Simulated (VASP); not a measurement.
The system is SrCl2, a slab with vacuum.

```
CELL_PARAMETERS angstrom
4.18711 0.00000 0.00000
-2.09356 3.62615 0.00000
0.00000 0.00000 31.15339
ATOMIC_POSITIONS crystal
Sr 0.33333 0.66667 0.28889
Cl 0.66667 0.33333 0.34198
Cl 0.66667 0.33333 0.23580
```

Base run:

| Quantity | Value |
| --- | --- |
| Program | VASP 6.6.1 |
| Functional | r2SCAN |
| Potentials or basis | VASP PAW PBE potentials, release 64 (Sr_sv, Cl) |
| Cutoff | 520 eV |
| k mesh | 12 × 12 × 1 |
| Occupations | gaussian, width 0.01 eV |
| Spin | no spin polarisation |

Its results: band gap on the k mesh 5.45 eV (least direct gap 5.48 eV); largest force 0.019 eV/Å.

**Question.** The run is repeated on the same cell with these changes: functional from r2SCAN to PBE. What comes out?

**Answer.** Band gap on the k mesh 5.02 eV (least direct gap 5.06 eV); largest force 0.064 eV/Å.

Caveats: the PAW data sets were made with another functional, which shifts forces and pressure a little (at least some runs).

A k mesh can miss the band edges.

Wall-clock times with 3 atoms in the input: PBE single point, 5.8 min; r2SCAN single point, 28 min. They ran on one MPI rank of Intel Xeon Platinum 8259CL (Skylake/Cascade Lake). Launch command: `mpirun -np 1 vasp_std > vasp.out`. The times give a sense of scale, and aren't a controlled comparison. The hosts were shared with other jobs.
